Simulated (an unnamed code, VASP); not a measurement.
**Si: VASP beside the unnamed code**

INCAR

```
SYSTEM = Si
  PREC = Accurate
  ENCUT = 600
  EDIFF = 1E-6
  ISMEAR = 0
  SIGMA = 0.1
  LREAL = .FALSE.
  LASPH = .TRUE.
  NELM = 60
  ALGO = Normal
  ISIF = 3
  LWAVE = .FALSE.
  LCHARG = .FALSE.
  GGA = PE
  IBRION = 2
  NSW = 100
  EDIFFG = -0.01
```

KPOINTS

```
regular mesh
0
G
  22 22 22
  0 0 0
```

Contents of POSCAR:

```
Si
1.0
    2.5329172995      0.0000000000      0.0000000000
    0.0000000000      2.5329172995      0.0000000000
    0.0000000000      0.0000000000      2.5329172995
Si
1
Direct
    0.5000000000      0.5000000000      0.5000000000
```

Input for the unnamed code:

```yaml
crystal:
  lattice:
    - [2.5329172995, 0.0, 0.0]
    - [0.0, 2.5329172995, 0.0]
    - [0.0, 0.0, 2.5329172995]
  atoms:
    - { symbol: Si, position: [0.5, 0.5, 0.5] }
basis:
  ecutwfc: 420
kpoints:
  mp_grid: { grid: [22, 22, 22] }
hamiltonian:
  xc: pbe
scf:
  occupations: { method: gaussian, width: 0.1 }
output:
  forces: true
  stress: true
  eigenvalues: true
  write_density: true
  write_potential: true
  elf: true
  volumetric_format: npy
relax:
  adjacent_minimum: "off"
  f_tol: 0.01
  max_steps: 80
  cell: { stress_tol: 0.05 }
```

Alike in both runs: task relaxation of cell and atoms; functional PBE; k mesh 22 × 22 × 22; occupations gaussian, width 0.1 eV; no spin polarisation.

|  | VASP | unnamed code |
| --- | --- | --- |
| version | VASP 6.6.1 | unnamed code |
| potentials or method | VASP PAW PBE potentials, release 64 (Si) | scalar-relativistic, plane waves, PAW |
| plane-wave cutoff (eV) | 600 | 420 |
| valence electrons in the cell | 4 | 4 |

|  | VASP | unnamed code | unnamed code less VASP |
| --- | --- | --- | --- |
| gap on the k mesh at the Fermi level, each at its own relaxed structure (eV) | none | none | - |
| relaxed volume (Å³/atom) | 16.23 | 16.24 | +0.017 |
| relaxed length of the cell vector where the two differ most in proportion (Å) | 2.532 | 2.532 | +0.0009 |

A gap of «none» marks a metal or a gap that the smearing closes.

How long it took:

- unnamed code: 8.5 s of wall time on 1 thread of an Arm Neoverse V2, started by `dft run input.yaml --threads 1 --pin off --max-ram 2560MiB --backend cpu --events-out ev --progress --plain --runs-dir out`.

Each run was timed once on a shared host, so it is rough. The unnamed code's time covers its whole relaxation, of 3 steps. The unnamed code was a development build. These times show the scale of the cost.
